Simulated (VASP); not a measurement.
# B16H3N17 in VASP: further runs, part 2 of 2

VASP 6.6.1.

**4. Single point, PBE**

INCAR

```
ALGO = Normal
EDIFF = 1E-6
ENCUT = 520
GGA = PE
GGA_COMPAT = F
ISIF = 2
ISMEAR = 0
LASPH = T
LCHARG = T
LELF = T
LREAL = Auto
LVHAR = T
LWAVE = F
NBANDS = 92
NELM = 120
NELMDL = -8
PREC = Accurate
SIGMA = 0.02
```

KPOINTS

```
k-points
0
Gamma
  1 1 1
```

POSCAR

```
B16H3N17
1.0
   10.0400000000      0.0000000000      0.0000000000
   -5.0200000000      8.6948950000      0.0000000000
    0.0000000000      0.0000000000     12.0000000000
B N H
16 17 3
Direct
   -0.0075562259     -0.0051483083      0.0620601667
   -0.0075789092      0.2447790341      0.0618924167
   -0.0075238724      0.4947901038      0.0617838333
   -0.0074944185      0.7448512029      0.0619324167
    0.2425963957     -0.0051448580      0.0622530833
    0.2424758161      0.2448153773      0.0621176667
    0.2425011734      0.4948517492      0.0618974167
    0.2426680522      0.7449273395      0.0617127500
    0.4925733798     -0.0052490571      0.0623287500
    0.4924520227      0.2447010573      0.0622117500
    0.4924432028      0.4948346127      0.0620428333
    0.4924659233      0.7449922052      0.0618718333
    0.7423006772     -0.0051590042      0.0618965000
    0.7423530626      0.2446124996      0.0616690833
    0.7424293327      0.4947658367      0.0619145833
    0.7424005121      0.7448892712      0.0619105833
    0.1591411013      0.0781577006      0.0621870000
    0.1591358150      0.3281507137      0.0619725000
    0.1591337325      0.5781469471      0.0617910000
    0.1591372712      0.8281572118      0.0620556667
    0.4091479630      0.0781389539      0.0623074167
    0.4091310515      0.3281457683      0.0621637500
    0.4091351264      0.5781662688      0.0620186667
    0.4090916957      0.8281154632      0.0611185833
    0.6591721523      0.0781945038      0.0610150000
    0.6591314367      0.3281515188      0.0619598333
    0.6591263150      0.5781544228      0.0619925000
    0.6591310456      0.8281557167      0.0617465833
    0.9091214704      0.0781531002      0.0620016667
    0.9091381716      0.3281524389      0.0617573333
    0.9091332296      0.5781543078      0.0618519167
    0.9091333232      0.8281614672      0.0620040833
    0.5297662852      0.9453180286      0.3681199167
    0.5661577988      0.8735367132      0.3979247500
    0.5917037590      1.0467848088      0.4100261667
    0.4185520789      0.9001778630      0.3941560000
```

Command:

```
$ cat potpaw_PBE.64/B/POTCAR potpaw_PBE.64/N/POTCAR potpaw_PBE.64/H/POTCAR > POTCAR
$ mpirun -np 1 vasp_gam > vasp.out
```

Wall time 10 min (1 thread of Intel Xeon 8259CL, shared host); peak memory 1 GiB.

Results (log left out):

| Quantity | Value |
| --- | --- |
| Free energy | -300.9104 eV |
| Largest force | 0.054 eV/Å |
| Band gap on the k mesh | 4.91 eV |

Forces in eV/Å, atoms in the order of the input:
```
B    0.000  0.002  0.003
B    0.000  0.000  0.003
B    0.001 -0.001  0.003
B    0.001  0.001  0.004
B    0.000  0.001 -0.002
B   -0.001  0.000  0.000
B   -0.001 -0.001  0.002
B    0.000  0.001 -0.003
B   -0.001  0.001 -0.004
B   -0.001 -0.001  0.002
B   -0.002 -0.002  0.002
B   -0.002  0.000 -0.002
B   -0.002  0.002 -0.005
B   -0.001  0.000  0.000
B   -0.001 -0.002  0.002
B   -0.001  0.000  0.002
N    0.000 -0.002  0.000
N    0.001  0.000  0.000
N    0.000  0.001  0.001
N    0.000 -0.002  0.000
N    0.001  0.000 -0.002
N    0.002  0.001  0.000
N    0.002  0.001  0.001
N    0.002 -0.001 -0.002
N    0.002 -0.001 -0.001
N    0.001  0.001 -0.001
N    0.001  0.001  0.000
N    0.002 -0.001  0.002
N    0.000 -0.002  0.001
N    0.000  0.000  0.000
N    0.000  0.000 -0.001
N    0.000 -0.002 -0.001
N    0.002 -0.005  0.054
H    0.007 -0.003 -0.022
H    0.002  0.013 -0.017
H   -0.013 -0.004 -0.018
```

Levels at points of the mesh, in eV from the valence-band top:
```tsv
k point	band 64	band 65	band 66	band 67	band 68	band 69	band 70	band 71	band 72	band 73
(0.00, 0.00, 0.00)	-0.47	-0.27	-0.27	-0.26	0.00	4.91	5.41	5.42	5.42	6.01
```

Caveat: the k points lie up to 0.72 Å⁻¹ apart; there is no dipole correction, which matters where the two faces differ.

**5. Single point, PBE**

INCAR

```
SYSTEM = B16H3N17
  ALGO = Normal
  EDIFF = 1E-6
  ENCUT = 520
  GGA = PE
  GGA_COMPAT = .False.
  ISIF = 2
  ISMEAR = 0
  LASPH = .True.
  LCHARG = .False.
  LREAL = Auto
  LWAVE = .False.
  NBANDS = 92
  NELM = 120
  NELMDL = -8
  PREC = Accurate
  SIGMA = 0.02
```

KPOINTS

```
k-points
0
Gamma
  1 1 1
  0 0 0
```

POSCAR

```
B16H3N17
1.0
   10.0400000000      0.0000000000      0.0000000000
   -5.0200000000      8.6948950000      0.0000000000
    0.0000000000      0.0000000000     12.0000000000
B N H
16 17 3
Direct
   -0.0071067720     -0.0049884444      0.0617249167
   -0.0071412389      0.2449495940      0.0615905833
   -0.0070947086      0.4949444473      0.0616057500
   -0.0070510158      0.7450047413      0.0617385833
    0.2430607717     -0.0049718829      0.0621276667
    0.2429145766      0.2449709858      0.0617718333
    0.2429210607      0.4950006872      0.0616810833
    0.2430893384      0.7450882386      0.0619200000
    0.4930095279     -0.0050201871      0.0626594167
    0.4928792205      0.2448327438      0.0620473333
    0.4928742410      0.4949715897      0.0617470833
    0.4928779693      0.7451214765      0.0619394167
    0.7427544663     -0.0049611870      0.0617572500
    0.7427726676      0.2447646579      0.0616271667
    0.7428574856      0.4949006285      0.0616874167
    0.7428476099      0.7450280883      0.0617110000
    0.1595769815      0.0783149193      0.0618750000
    0.1595722745      0.3283098876      0.0616134167
    0.1595737366      0.5783092263      0.0617131667
    0.1595748868      0.8283143155      0.0620388333
    0.4095731862      0.0783073286      0.0621651667
    0.4095677173      0.3283035620      0.0618549167
    0.4095679815      0.5783162419      0.0618091667
    0.4095508729      0.8282874031      0.0616945833
    0.6596176105      0.0783437868      0.0610589167
    0.6595690019      0.3283071273      0.0618194167
    0.6595638689      0.5783106064      0.0617172500
    0.6595676283      0.8283167307      0.0618014167
    0.9095678295      0.0783143442      0.0616736667
    0.9095737839      0.3283101176      0.0615659167
    0.9095703318      0.5783111814      0.0616475000
    0.9095703863      0.8283162706      0.0617212500
    0.5248533666      0.9841451794      0.3690515833
    0.5633213670      0.9146014989      0.4000076667
    0.5888433461      1.0882119911      0.4073295833
    0.4151859029      0.9404618457      0.3981705833
```

Potentials or basis: VASP PAW PBE potentials, release 64 (B, N, H).

Command:

```
$ cat potpaw_PBE.64/B/POTCAR potpaw_PBE.64/N/POTCAR potpaw_PBE.64/H/POTCAR > POTCAR
$ mpirun -np 1 vasp_gam > vasp.out
```

OUTCAR:

```text
SYSTEM = B16H3N17
   EDIFF = 1E-6
   ENCUT = 520
   GGA = PE
   ISIF = 2
   ISMEAR = 0
   LASPH = .True.
   LREAL = Auto
   NELM = 120
   NELMDL = -8
   PREC = Accurate

 ion  position               nearest neighbor table
   1  0.993  0.995  0.062-  29 1.45  17 1.45  32 1.45
   2  0.993  0.245  0.062-  29 1.45  30 1.45  18 1.45
   3  0.993  0.495  0.062-  30 1.45  19 1.45  31 1.45
   4  0.993  0.745  0.062-  20 1.45  32 1.45  31 1.45
   5  0.243  0.995  0.062-  21 1.45  20 1.45  17 1.45
   6  0.243  0.245  0.062-  22 1.45  17 1.45  18 1.45
[... 25 lines left out ...]
  32  0.910  0.828  0.062-   4 1.45   1 1.45  16 1.45
  33  0.525  0.984  0.369-  36 1.02  35 1.02  34 1.02
  34  0.563  0.915  0.400-  33 1.02
  35  0.589  0.088  0.407-  33 1.02
  36  0.415  0.940  0.398-  33 1.02

  LATTYP: Found a hexagonal cell.
 ALAT       =    10.0400000000
 C/A-ratio  =     1.1952191235

  Lattice vectors:

 A1 = (  10.0400000000,   0.0000000000,   0.0000000000)
 A2 = (  -5.0200000000,   8.6948950000,   0.0000000000)
 A3 = (   0.0000000000,   0.0000000000,  12.0000000000)

Analysis of symmetry for initial positions (statically):
=====================================================================
 Subroutine PRICEL returns:
 Original cell was already a primitive cell.

 Routine SETGRP: Setting up the symmetry group for a
 hexagonal supercell.

 Subroutine GETGRP returns: Found  1 space group operations
 (whereof  1 operations were pure point group operations)
 out of a pool of 24 trial point group operations.

The static configuration has the point symmetry C_1 .

Analysis of symmetry for dynamics (positions and initial velocities):
=====================================================================
 Subroutine PRICEL returns:
 Original cell was already a primitive cell.

 Routine SETGRP: Setting up the symmetry group for a
 hexagonal supercell.

 Subroutine GETGRP returns: Found  1 space group operations
 (whereof  1 operations were pure point group operations)
 out of a pool of 24 trial point group operations.

The dynamic configuration has the point symmetry C_1 .

 Subroutine INISYM returns: Found  1 space group operations
 (whereof  1 operations are pure point group operations),
 and found     1 'primitive' translations

----------------------------------------------------------------------------------------

                                     Primitive cell

  volume of cell :    1047.5609

  direct lattice vectors                    reciprocal lattice vectors
    10.040000000  0.000000000  0.000000000     0.099601594  0.057505007  0.000000000
    -5.020000000  8.694895000  0.000000000     0.000000000  0.115010014  0.000000000
     0.000000000  0.000000000 12.000000000     0.000000000  0.000000000  0.083333333

  length of vectors
    10.040000000 10.039999953 12.000000000     0.115010014  0.115010014  0.083333333

  position of ions in fractional coordinates (direct lattice)
     0.992893228  0.995011556  0.061724917
     0.992858761  0.244949594  0.061590583
     0.992905291  0.494944447  0.061605750
     0.992948984  0.745004741  0.061738583
     0.243060772  0.995028117  0.062127667
     0.242914577  0.244970986  0.061771833
[... 28 lines left out ...]
     0.588843346  0.088211991  0.407329583
     0.415185903  0.940461846  0.398170583

  ion indices of the primitive-cell ions
   primitive index   ion index
                 1           1
                 2           2
                 3           3
                 4           4
                 5           5
                 6           6
[... 28 lines left out ...]
                35          35
                36          36

----------------------------------------------------------------------------------------

 KPOINTS: k-points

Automatic generation of k-mesh.
 Grid dimensions read from file:
 generate k-points for:    1    1    1

 Generating k-lattice:

  Cartesian coordinates                     Fractional coordinates (reciprocal lattice)
     0.099601594  0.057505007  0.000000000     1.000000000  0.000000000  0.000000000
     0.000000000  0.115010014  0.000000000     0.000000000  1.000000000  0.000000000
     0.000000000  0.000000000  0.083333333     0.000000000  0.000000000  1.000000000

  Length of vectors
     0.115010014  0.115010014  0.083333333

  Shift w.r.t. Gamma in fractional coordinates (k-lattice)
     0.000000000  0.000000000  0.000000000

 Subroutine IBZKPT returns following result:
 ===========================================

 Found      1 irreducible k-points:

 Following reciprocal coordinates:
            Coordinates               Weight
  0.000000  0.000000  0.000000      1.000000
   k-points           NKPTS =      1   k-points in BZ     NKDIM =      1   number of bands    NBANDS=     92
   number of dos      NEDOS =    301   number of ions     NIONS =     36
   total plane-waves  NPLWV = 576000
   dimension x,y,z NGX =    80 NGY =   80 NGZ =   90
   dimension x,y,z NGXF=   160 NGYF=  160 NGZF=  180
   ions per type =              16  17   3
   NGX,Y,Z   is equivalent  to a cutoff of  13.25, 13.25, 12.47 a.u.
   NGXF,Y,Z  is equivalent  to a cutoff of  26.49, 26.49, 24.94 a.u.
 SYSTEM =  B16H3N17
   PREC   = accura    normal or accurate (medium, high low for compatibility)
   ISTART =      0    job   : 0-new  1-cont  2-samecut
   ICHARG =      2    charge: 1-file 2-atom 10-const
   ISPIN  =      1    spin polarized calculation?
   LNONCOLLINEAR =      F non collinear calculations
   LSORBIT =      F    spin-orbit coupling
   LASPH  =      T    aspherical Exc in radial PAW
   ENCUT  =  520.0 eV  38.22 Ry    6.18 a.u.  18.67 18.67 22.31*2*pi/ulx,y,z
   NELM   =    120;   NELMIN=  2; NELMDL= -8     # of ELM steps
   EDIFF  = 0.1E-05   stopping-criterion for ELM
   LREAL  =      T    real-space projection
   EDIFFG = 0.1E-04   stopping-criterion for IOM
   NSW    =      0    number of steps for IOM
[... 5 lines left out ...]
   TEBEG  =    0.0;   TEEND  =   0.0 temperature during run
   PSTRESS=    0.0 pullay stress
   NELECT =     136.0000    total number of electrons
   NUPDOWN=      -1.0000    fix difference up-down
   EMIN   =  10.00;   EMAX   =-10.00  energy-range for DOS
   EFERMI =   0.00;   METHOD = LEGACY
   ISMEAR =     0;   SIGMA  =   0.02  broadening in eV -4-tet -1-fermi 0-gaus
   EFERMI_NEDOS =   21; number of points for ismear=-14 and -15
   IALGO  =     38    algorithm
   IMIX   =      4    mixing-type and parameters
     AMIX     =   0.40;   BMIX     =  1.00
     AMIX_MAG =   1.60;   BMIX_MAG =  1.00
  volume/ion in A,a.u.               =      29.10       196.37
  Fermi-wavevector in a.u.,A,eV,Ry     =   0.828949  1.566487  9.349341  0.687157
  Thomas-Fermi vector in A             =   1.941413
   LORBIT       =      0    0 simple, 1 ext, 2 COOP (PROOUT), +10 PAW based schemes
   GGA     = PE    functional components
   LHFCALC =     F    Hartree Fock is set to
   AEXX    =    0.0000 exact exchange contribution
   IVDW    =     0    specifies the selected vdW correction
   LEPSILON=     F    determine dielectric tensor
   LRPA    =     F    only Hartree local field effects (RPA)
 non-spin polarized calculation
 Gauss-broadening in eV      SIGMA  =   0.02
  energy-cutoff  :      520.00
  volume of cell :     1047.56
 maximum number of plane-waves:     14138
 NGX is ok and might be reduce to    80
   NGX = 37   NGY = 37   NGZ = 45

 number of electron     135.9999991 magnetization

 Free energy of the ion-electron system (eV)
  ---------------------------------------------------
  ext. energy  EPLUGINS =         0.00000000
  ---------------------------------------------------
  free energy    TOTEN  =      -300.91112124 eV

  energy without entropy =     -300.91112124  energy(sigma->0) =     -300.91112124

 E-fermi :  -3.8411     XC(G=0):  -3.8612

 val. band max:       -3.9484837234   @ k =   0.0000   0.0000   0.0000
 cond. band min:       0.9656485230   @ k =   0.0000   0.0000   0.0000
 fundamental gap:      4.9141322464
 Fermi energy:        -3.8410787831

 k-point     1 :       0.0000    0.0000    0.0000
  band No.  band energies     occupation
      1     -20.9394      2.00000
      2     -19.8082      2.00000
      3     -19.8023      2.00000
      4     -19.8019      2.00000
      5     -19.7860      2.00000
      6     -19.7855      2.00000
[... 72 lines left out ...]
     79       2.4307      0.00000
     80       2.5304      0.00000
 [bands above 80 left out]

------------------------ aborting loop because EDIFF is reached ----------------------------------------

  FORCE on cell =-STRESS in cart. coord.  units (eV):
  Direction    XX          YY          ZZ          XY          YZ          ZX
  --------------------------------------------------------------------------------------
  -------------------------------------------------------------------------------------
  Total        1.5514326      1.5812675     -0.4106586      0.0247398     -0.0016409     -0.0171106
  in kB        2.3728168      2.4184472     -0.6280760      0.0378379     -0.0025097     -0.0261696
  external PRESSURE =       1.3877293 kB  Pullay stress =       0.0000000 kB

 VOLUME and BASIS-vectors are now :
 -----------------------------------------------------------------------------
  energy-cutoff  :      520.00
  volume of cell :     1047.56
      direct lattice vectors                 reciprocal lattice vectors
    10.040000000  0.000000000  0.000000000     0.099601594  0.057505007  0.000000000
    -5.020000000  8.694895000  0.000000000     0.000000000  0.115010014  0.000000000
     0.000000000  0.000000000 12.000000000     0.000000000  0.000000000  0.083333333

 POSITION                                       TOTAL-FORCE (eV/Angst)
 -----------------------------------------------------------------------------------
      4.97369      8.65152      0.74070         0.001419      0.002758      0.005439
      8.73865      2.12981      0.73909         0.001412      0.001494      0.002622
      7.48415      4.30349      0.73927         0.001928      0.000654      0.005092
      6.22928      6.47774      0.74086         0.001787      0.001812      0.005979
     -2.55471      8.65167      0.74553         0.001550      0.001572     -0.001915
      1.20911      2.13000      0.74126         0.000195      0.000485      0.001967
[... 28 lines left out ...]
      5.46916      0.76699      4.88795        -0.000620      0.011368     -0.021769
     -0.55265      8.17722      4.77805        -0.011495     -0.003492     -0.018701
 -----------------------------------------------------------------------------------
    total drift:                               -0.006906     -0.001562      0.005287

  FREE ENERGIE OF THE ION-ELECTRON SYSTEM (eV)
  ---------------------------------------------------
  free  energy   TOTEN  =      -300.9111212429 eV

  energy  without entropy=     -300.9111212429  energy(sigma->0) =     -300.91112124
```

Run time: 10 min. Hardware: 1 thread of Intel Xeon 8259CL, shared host; peak memory 1 GiB.

What came out:

```yaml
Free_energy: -300.9111 eV
Largest_force: 0.060 eV/Å
Band_gap_on_the_k_mesh: 4.91 eV
```

Forces in eV/Å, atoms in the order of the input:
```
B    0.001  0.003  0.005
B    0.001  0.001  0.003
B    0.002  0.001  0.005
B    0.002  0.002  0.006
B    0.002  0.002 -0.002
B    0.000  0.000  0.002
B    0.000  0.001  0.003
B    0.000  0.002 -0.003
B   -0.003  0.000 -0.004
B   -0.001 -0.002  0.001
B   -0.001 -0.001  0.005
B   -0.002  0.001 -0.003
B    0.001  0.001 -0.009
B    0.000  0.001 -0.003
B    0.000  0.000  0.003
B    0.000  0.001  0.003
N   -0.001 -0.002  0.001
N   -0.001 -0.001  0.001
N   -0.001  0.000  0.001
N   -0.001 -0.002  0.000
N    0.000  0.000 -0.005
N    0.001  0.001  0.000
N    0.001  0.000  0.001
N    0.001 -0.002 -0.005
N    0.001  0.000 -0.001
N    0.001  0.000  0.000
N    0.001  0.000 -0.001
N    0.000 -0.001  0.003
N   -0.001 -0.002  0.002
N   -0.001 -0.001  0.000
N   -0.001 -0.001 -0.002
N   -0.001 -0.002 -0.002
N    0.005 -0.004  0.059
H    0.005 -0.004 -0.025
H   -0.001  0.011 -0.022
H   -0.011 -0.003 -0.019
```

Levels at points of the mesh, in eV from the valence-band top:
| k point | band 64 | band 65 | band 66 | band 67 | band 68 | band 69 | band 70 | band 71 | band 72 | band 73 |
| --- | --- | --- | --- | --- | --- | --- | --- | --- | --- | --- |
| (0.00, 0.00, 0.00) | -0.46 | -0.27 | -0.26 | -0.26 | 0.00 | 4.91 | 5.42 | 5.42 | 5.43 | 6.01 |

Caveat: the k points lie up to 0.72 Å⁻¹ apart; there is no dipole correction, which matters where the two faces differ.

**6. Summary**

| cell | gap on the mesh (eV) | largest force (eV/Å) |
| --- | --- | --- |
| as given, atomic positions A | 4.91 | 0.07 |
| as given, atomic positions B | 4.91 | 0.05 |
| as given, atomic positions C | 4.91 | 0.06 |

Alike in all rows: task single point; level PBE; potentials or basis VASP PAW PBE potentials, release 64 (B, N, H); no spin polarisation; k mesh 1 × 1 × 1; cutoff (eV) 520; smearing gaussian 0.02 eV.

Caveats: all runs use coarse meshes; there is no dipole correction, which matters where the two faces differ.

Absolute energies hang on the potentials; compare differences alone.
